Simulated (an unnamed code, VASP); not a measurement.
## Two plane-wave programs on SiC

```
Si C
1.0
     3.04557    0.00000    0.00000
    -1.52278    2.63754    0.00000
     0.00000    0.00000   22.60000
Si C
1 1
Direct
  0.33333 0.66667 0.33751
  0.66667 0.33333 0.33733
```

Alike in both runs: task single point; functional r2SCAN; dispersion rVV10; k mesh 12 × 12 × 1; occupations gaussian, width 0.04 eV; no spin polarisation.

```csv
,VASP,unnamed code
version,VASP 6.6.1,unnamed code
potentials or method,"VASP PAW PBE potentials, release 64 (Si, C), cutoff 580 eV","scalar-relativistic, plane waves, PAW"
valence electrons in the cell,8,8
```

VASP gave:

| Item | Value |
| --- | --- |
| gap on the k mesh at the Fermi level (eV) | 2.92 |
| least direct gap on the mesh (eV) | 3.02 |
| rms of the force components (eV/Å) | 0.014 |

Question: What did the unnamed code give for the same quantities?

Answer: gap on the k mesh at the Fermi level (eV): 2.93; least direct gap on the mesh (eV): 3.03; rms of the force components (eV/Å): 0.014.

VASP's potentials were made for PBE, not for r2SCAN. Atom by atom the forces differ by 0.000 eV/Å (rms over components).

Run times:

- unnamed code: 14 s of wall time on 2 threads of an Intel Xeon Platinum 8375C (Ice Lake), started by `dft run input.yaml --threads 2 --pin off --max-ram 5120MiB --backend cpu --events-out ev --progress --plain --runs-dir out`.

Each time is that of a single run on a shared host, so it is rough. A time includes anything else that the run computed. The unnamed code was a development build.
